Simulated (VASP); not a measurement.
# NaTa16 in VASP: notebook

Runs on NaTa16. Level: PBE. Tasks: single point.

Program: VASP 6.6.1. These are calculated values, not measurements. Logs are shortened: lines on timing, memory, paths and dates and some standing lists are left out, and cuts for length are marked.

## (1) The cell of the first run

The cell holds a slab with vacuum, 17 atoms: a = 6.638 Å, b = 6.638 Å, c = 20.300 Å, α = 90.00°, β = 90.00°, γ = 90.00°.

## (2) Single point, PBE

Contents of INCAR:

```
  ALGO = Normal
  DIPOL = 0.5 0.5 0.333
  EDIFF = 1E-7
  ENCUT = 520
  GGA = PE
  IDIPOL = 3
  ISIF = 2
  ISMEAR = 0
  LASPH = T
  LCHARG = T
  LDIPOL = T
  LELF = T
  LREAL = Auto
  LVACPOTAV = T
  LVHAR = T
  LWAVE = F
  NBANDS = 106
  NELM = 60
  PREC = Accurate
  SIGMA = 0.1
```

Contents of KPOINTS:

```
k-points
0
Gamma
  4 4 1
```

Contents of POSCAR:

```
NaTa16
1.0
    6.6379342679      0.0000000000      0.0000000000
    0.0000000000      6.6379342679      0.0000000000
    0.0000000000      0.0000000000     20.2996559574
Ta Na
16 1
Direct
    0.2500000000      0.2500000000      0.1970476745
    0.2500000000      0.7500000000      0.1970476745
    0.7500000000      0.2500000000      0.1970476745
    0.7500000000      0.7500000000      0.1970476745
    0.0000000000      0.0000000000      0.2787970190
    0.0000000000      0.5000000000      0.2787970190
    0.5000000000      0.0000000000      0.2787970190
    0.5000000000      0.5000000000      0.2787970190
    0.2500000000      0.2500000000      0.3599139064
    0.2500000000      0.7500000000      0.3599139064
    0.7500000000      0.2500000000      0.3599139064
    0.7500000000      0.7500000000      0.3599139064
    0.0000000000      0.0000000000      0.4334879357
    0.0000000000      0.5000000000      0.4334879357
    0.5000000000      0.0000000000      0.4334879357
    0.5000000000      0.5000000000      0.4334879357
    0.0000000000      0.0000000000      0.5859509785
```

Potentials or basis: VASP PAW PBE potentials, release 64 (Ta_pv, Na_pv).

Started as:

```bash
cat potpaw_PBE.64/Ta_pv/POTCAR potpaw_PBE.64/Na_pv/POTCAR > POTCAR
mpirun -np 1 vasp_std > vasp.out
```

OUTCAR:

```text
EDIFF = 1E-7
   ENCUT = 520
   GGA = PE
   ISIF = 2
   ISMEAR = 0
   LASPH = T
   LREAL = Auto
   NELM = 60
   PREC = Accurate

 ion  position               nearest neighbor table
   1  0.250  0.250  0.197-   5 2.87   6 2.87   7 2.87   8 2.87   9 3.31   3 3.32   2 3.32   2 3.32
                             3 3.32
   2  0.250  0.750  0.197-   5 2.87   6 2.87   7 2.87   8 2.87  10 3.31   4 3.32   1 3.32   1 3.32
                             4 3.32
   3  0.750  0.250  0.197-   5 2.87   6 2.87   7 2.87   8 2.87  11 3.31   4 3.32   1 3.32   4 3.32
                             1 3.32
   4  0.750  0.750  0.197-   5 2.87   6 2.87   7 2.87   8 2.87  12 3.31   3 3.32   2 3.32   3 3.32
                             2 3.32
   5  0.000  0.000  0.279-   9 2.87  10 2.87  11 2.87  12 2.87   1 2.87   2 2.87   3 2.87   4 2.87
                            13 3.14   7 3.32   6 3.32   6 3.32   7 3.32
   6  0.000  0.500  0.279-   9 2.87  10 2.87  11 2.87  12 2.87   1 2.87   2 2.87   3 2.87   4 2.87
                            14 3.14   8 3.32   5 3.32   5 3.32   8 3.32
   7  0.500  0.000  0.279-   9 2.87  10 2.87  11 2.87  12 2.87   1 2.87   2 2.87   3 2.87   4 2.87
                            15 3.14   8 3.32   5 3.32   8 3.32   5 3.32
   8  0.500  0.500  0.279-   9 2.87  10 2.87  11 2.87  12 2.87   1 2.87   2 2.87   3 2.87   4 2.87
                            16 3.14   7 3.32   6 3.32   7 3.32   6 3.32
   9  0.250  0.250  0.360-  13 2.78  14 2.78  15 2.78  16 2.78   5 2.87   6 2.87   7 2.87   8 2.87
                             1 3.31  10 3.32  11 3.32  10 3.32  11 3.32
  10  0.250  0.750  0.360-  13 2.78  14 2.78  15 2.78  16 2.78   5 2.87   6 2.87   7 2.87   8 2.87
                             2 3.31   9 3.32  12 3.32   9 3.32  12 3.32
  11  0.750  0.250  0.360-  13 2.78  14 2.78  15 2.78  16 2.78   5 2.87   6 2.87   7 2.87   8 2.87
                             3 3.31   9 3.32  12 3.32  12 3.32   9 3.32
  12  0.750  0.750  0.360-  13 2.78  14 2.78  15 2.78  16 2.78   5 2.87   6 2.87   7 2.87   8 2.87
                             4 3.31  10 3.32  11 3.32  11 3.32  10 3.32
  13  0.000  0.000  0.433-   9 2.78  10 2.78  11 2.78  12 2.78  17 3.09   5 3.14  15 3.32  14 3.32
                            14 3.32  15 3.32
  14  0.000  0.500  0.433-   9 2.78  10 2.78  11 2.78  12 2.78   6 3.14  13 3.32  16 3.32  13 3.32
                            16 3.32
  15  0.500  0.000  0.433-   9 2.78  10 2.78  11 2.78  12 2.78   7 3.14  13 3.32  16 3.32  16 3.32
                            13 3.32
  16  0.500  0.500  0.433-   9 2.78  10 2.78  11 2.78  12 2.78   8 3.14  14 3.32  15 3.32  15 3.32
                            14 3.32
  17  0.000  0.000  0.586-  13 3.09

  LATTYP: Found a simple tetragonal cell.
 ALAT       =     6.6379342679
 C/A-ratio  =     3.0581284987

  Lattice vectors:

 A1 = (   6.6379342679,   0.0000000000,   0.0000000000)
 A2 = (   0.0000000000,   6.6379342679,   0.0000000000)
 A3 = (   0.0000000000,   0.0000000000,  20.2996559574)

Analysis of symmetry for initial positions (statically):
=====================================================================
 Subroutine PRICEL returns:
 Original cell was already a primitive cell.

 Routine SETGRP: Setting up the symmetry group for a
 simple tetragonal supercell.

 Subroutine GETGRP returns: Found  8 space group operations
[... 153 lines left out ...]
   GGA     = PE    functional components
   LHFCALC =     F    Hartree Fock is set to
   AEXX    =    0.0000 exact exchange contribution
   IVDW    =     0    specifies the selected vdW correction
   LEPSILON=     F    determine dielectric tensor
   LRPA    =     F    only Hartree local field effects (RPA)
 non-spin polarized calculation
 Gauss-broadening in eV      SIGMA  =   0.10
  energy-cutoff  :      520.00
  volume of cell :      894.45
 maximum number of plane-waves:     24163
 NGX is ok and might be reduce to    50

 dipolmoment           0.000000      0.000000      0.342051 electrons x Angstroem

 number of electron     182.9999948 magnetization

 dipolmoment           0.000000      0.000000     -0.427504 electrons x Angstroem

 Free energy of the ion-electron system (eV)
  ---------------------------------------------------
  ext. energy  EPLUGINS =         0.00000000
  ---------------------------------------------------
  free energy    TOTEN  =      -175.24014392 eV

  energy without entropy =     -175.15647406  energy(sigma->0) =     -175.19830899

 E-fermi :  -0.0763     XC(G=0):  -5.6345

 val. band max:       -0.0874174272   @ k =   0.0000   0.0000   0.0000
 cond. band min:      -0.0519405459   @ k =   0.5000   0.2500   0.0000
 fundamental gap:      0.0354768814
 Fermi energy:        -0.0762676772

 k-point     1 :       0.0000    0.0000    0.0000
  band No.  band energies     occupation
      1     -35.0865      2.00000
      2     -35.0849      2.00000
      3     -35.0751      2.00000
      4     -35.0751      2.00000
      5     -35.0711      2.00000
      6     -35.0711      2.00000
[... 625 lines left out ...]
    102       0.3772      0.00000
    103       0.4028      0.00000
 [bands above 103 left out]

------------------------ aborting loop because EDIFF is reached ----------------------------------------

  FORCE on cell =-STRESS in cart. coord.  units (eV):
  Direction    XX          YY          ZZ          XY          YZ          ZX
  --------------------------------------------------------------------------------------
  -------------------------------------------------------------------------------------
  Total      -19.0883322    -19.0883322     -4.1765796      0.0000000      0.0000000      0.0000000
  in kB      -34.1919599    -34.1919599     -7.4812949      0.0000000      0.0000000      0.0000000
  external PRESSURE =     -25.2884049 kB  Pullay stress =       0.0000000 kB

 VOLUME and BASIS-vectors are now :
 -----------------------------------------------------------------------------
  energy-cutoff  :      520.00
  volume of cell :      894.45
      direct lattice vectors                 reciprocal lattice vectors
     6.637934268  0.000000000  0.000000000     0.150649277  0.000000000  0.000000000
     0.000000000  6.637934268  0.000000000     0.000000000  0.150649277  0.000000000
     0.000000000  0.000000000 20.299655957     0.000000000  0.000000000  0.049261919

 POSITION                                       TOTAL-FORCE (eV/Angst)
 -----------------------------------------------------------------------------------
      1.65948      1.65948      4.00000         0.019517      0.019517      0.759393
      1.65948      4.97845      4.00000         0.019517     -0.019517      0.759393
      4.97845      1.65948      4.00000        -0.019517      0.019517      0.759393
      4.97845      4.97845      4.00000        -0.019517     -0.019517      0.759393
      0.00000      0.00000      5.65948         0.000000     -0.000000     -0.847770
      0.00000      3.31897      5.65948         0.000000      0.000000     -0.787421
[... 9 lines left out ...]
      3.31897      3.31897      8.79966         0.000000      0.000000     -0.054791
      0.00000      0.00000     11.89460         0.000000      0.000000      0.006718
 -----------------------------------------------------------------------------------
    total drift:                               -0.000000      0.000000      0.004953

  FREE ENERGIE OF THE ION-ELECTRON SYSTEM (eV)
  ---------------------------------------------------
  free  energy   TOTEN  =      -175.2401439208 eV

  energy  without entropy=     -175.1564740569  energy(sigma->0) =     -175.19830899

 vacuum level on the upper side and lower side of the slab         2.173         3.957
```

OSZICAR:

```text
N       E                     dE             d eps       ncg     rms          rms(c)
DAV:   1     0.162012481275E+04    0.16201E+04   -0.10026E+05  1624   0.151E+03
DAV:   2    -0.968700814643E+02   -0.17170E+04   -0.16856E+04  1444   0.408E+02
DAV:   3    -0.191900062400E+03   -0.95030E+02   -0.92328E+02  1640   0.817E+01
[... 23 lines left out ...]
DAV:  27    -0.175240139820E+03   -0.10576E-04   -0.19108E-06  1192   0.306E-03    0.106E-03
DAV:  28    -0.175240142832E+03   -0.30123E-05   -0.61777E-07  1096   0.169E-03    0.661E-04
DAV:  29    -0.175240143579E+03   -0.74670E-06   -0.12620E-07   960   0.844E-04    0.430E-04
DAV:  30    -0.175240143890E+03   -0.31095E-06   -0.11643E-07   928   0.676E-04    0.181E-04
DAV:  31    -0.175240143921E+03   -0.31148E-07   -0.21491E-08   840   0.448E-04
   1 F= -.17524014E+03 E0= -.17519831E+03  d E =-.836699E-01
```

Wall time 33 min (1 thread of Intel Xeon Platinum 8259CL at 2.50GHz (Skylake/Cascade Lake), shared host); peak memory 0.97 GiB.

Results:

| Item | Value |
| --- | --- |
| Free energy | -175.2401 eV |
| Largest force | 0.848 eV/Å |
| Band gap on the k mesh | zero (an odd number of electrons rules out a gap without spin polarisation) |

Forces in eV/Å, atoms in the order of the input:
```
Ta   0.020  0.020  0.759
Ta   0.020 -0.020  0.759
Ta  -0.020  0.020  0.759
Ta  -0.020 -0.020  0.759
Ta   0.000  0.000 -0.848
Ta   0.000  0.000 -0.787
Ta   0.000  0.000 -0.787
Ta   0.000  0.000 -0.799
Ta  -0.006 -0.006 -0.055
Ta  -0.006  0.006 -0.055
Ta   0.006 -0.006 -0.055
Ta   0.006  0.006 -0.055
Ta   0.000  0.000 -0.209
Ta   0.000  0.000  0.331
Ta   0.000  0.000  0.331
Ta   0.000  0.000 -0.055
Na   0.000  0.000  0.007
```

Levels at points of the mesh, in eV from the Fermi level:
| k point | band 88 | band 89 | band 90 | band 91 | band 92 | band 93 | band 94 | band 95 |
| --- | --- | --- | --- | --- | --- | --- | --- | --- |
| (0.00, 0.00, 0.00) | -0.12 | -0.08 | -0.01 | 0.12 | 0.14 | 0.17 | 0.17 | 0.36 |
| (0.50, 0.00, 0.00) | -0.46 | -0.39 | -0.38 | -0.38 | 0.05 | 0.14 | 0.29 | 0.30 |
| (0.50, 0.50, 0.00) | -0.84 | -0.84 | -0.84 | -0.82 | -0.20 | -0.14 | -0.14 | -0.13 |

Caveat: spin-orbit coupling is left out, which moves the levels of the heavy elements.

## (3) Single point, PBE

Contents of INCAR:

```
SYSTEM = NaTa16
  ALGO = Normal
  DIPOL = 0.5 0.5 0.332
  EDIFF = 1E-6
  ENCUT = 520
  GGA = PE
  IDIPOL = 3
  ISIF = 2
  ISMEAR = 0
  LASPH = .True.
  LCHARG = .False.
  LDIPOL = .True.
  LREAL = Auto
  LWAVE = .False.
  NBANDS = 106
  NELM = 60
  PREC = Accurate
  SIGMA = 0.1
```

Contents of KPOINTS:

```
k-points
0
Gamma
  4 4 1
  0 0 0
```

POSCAR, as its differences from that of step 2:

```diff
@@ -24,2 +24,2 @@
     0.5000000000      0.5000000000      0.4334879357
-    0.0000000000      0.0000000000      0.5859509785
+    0.2500000000      0.2500000000      0.5590344664
```

Potentials or basis: VASP PAW PBE potentials, release 64 (Ta_pv, Na_pv).

Started as:

```bash
cat potpaw_PBE.64/Ta_pv/POTCAR potpaw_PBE.64/Na_pv/POTCAR > POTCAR
mpirun -np 1 vasp_std > vasp.out
```

OUTCAR:

```text
SYSTEM = NaTa16
   EDIFF = 1E-6
   ENCUT = 520
   GGA = PE
   ISIF = 2
   ISMEAR = 0
   LASPH = .True.
   LREAL = Auto
   NELM = 60
   PREC = Accurate

 ion  position               nearest neighbor table
   1  0.250  0.250  0.197-   5 2.87   6 2.87   7 2.87   8 2.87   9 3.31   3 3.32   2 3.32   2 3.32
                             3 3.32
   2  0.250  0.750  0.197-   5 2.87   6 2.87   7 2.87   8 2.87  10 3.31   4 3.32   1 3.32   1 3.32
                             4 3.32
   3  0.750  0.250  0.197-   5 2.87   6 2.87   7 2.87   8 2.87  11 3.31   4 3.32   1 3.32   4 3.32
                             1 3.32
   4  0.750  0.750  0.197-   5 2.87   6 2.87   7 2.87   8 2.87  12 3.31   3 3.32   2 3.32   3 3.32
                             2 3.32
   5  0.000  0.000  0.279-   9 2.87  10 2.87  11 2.87  12 2.87   1 2.87   2 2.87   3 2.87   4 2.87
[... 883 lines left out ...]
 VOLUME and BASIS-vectors are now :
 -----------------------------------------------------------------------------
  energy-cutoff  :      520.00
  volume of cell :      894.45
      direct lattice vectors                 reciprocal lattice vectors
     6.637934268  0.000000000  0.000000000     0.150649277  0.000000000  0.000000000
     0.000000000  6.637934268  0.000000000     0.000000000  0.150649277  0.000000000
     0.000000000  0.000000000 20.299655957     0.000000000  0.000000000  0.049261919

 POSITION                                       TOTAL-FORCE (eV/Angst)
 -----------------------------------------------------------------------------------
      1.65948      1.65948      4.00000        -0.000000     -0.000000      0.778752
      1.65948      4.97845      4.00000        -0.000000      0.000000      0.764380
      4.97845      1.65948      4.00000        -0.000000     -0.000000      0.764380
      4.97845      4.97845      4.00000        -0.000000     -0.000000      0.778326
      0.00000      0.00000      5.65948         0.029139      0.029139     -0.831842
      0.00000      3.31897      5.65948         0.029139     -0.029139     -0.831842
[... 9 lines left out ...]
      3.31897      3.31897      8.79966        -0.016827     -0.016827      0.085538
      1.65948      1.65948     11.34821        -0.000000      0.000000      0.003041
 -----------------------------------------------------------------------------------
    total drift:                                0.000000      0.000000      0.004359

  FREE ENERGIE OF THE ION-ELECTRON SYSTEM (eV)
  ---------------------------------------------------
  free  energy   TOTEN  =      -175.5646553695 eV

  energy  without entropy=     -175.4754227239  energy(sigma->0) =     -175.52003905

 vacuum level on the upper side and lower side of the slab         2.186         3.658
```

It took 27 min on 1 thread of Intel Xeon Platinum 8259CL at 2.50GHz (Skylake/Cascade Lake), shared host; peak memory 0.97 GiB.

What came out:

- Free energy: -175.5647 eV
- Largest force: 0.833 eV/Å
- Band gap on the k mesh: zero (an odd number of electrons rules out a gap without spin polarisation)

Forces on the atoms (eV/Å):
```
Ta   0.000  0.000  0.779
Ta   0.000  0.000  0.764
Ta   0.000  0.000  0.764
Ta   0.000  0.000  0.778
Ta   0.029  0.029 -0.832
Ta   0.029 -0.029 -0.832
Ta  -0.029  0.029 -0.832
Ta  -0.029 -0.029 -0.832
Ta   0.000  0.000 -0.036
Ta   0.000  0.000 -0.038
Ta   0.000  0.000 -0.038
Ta   0.000  0.000  0.008
Ta   0.017  0.017  0.086
Ta   0.017 -0.017  0.086
Ta  -0.017  0.017  0.086
Ta  -0.017 -0.017  0.086
Na   0.000  0.000  0.003
```

Caveat: spin-orbit coupling is left out, which moves the levels of the heavy elements.

The gap in the log of VASP goes by the Fermi energy; the results here count the filled bands.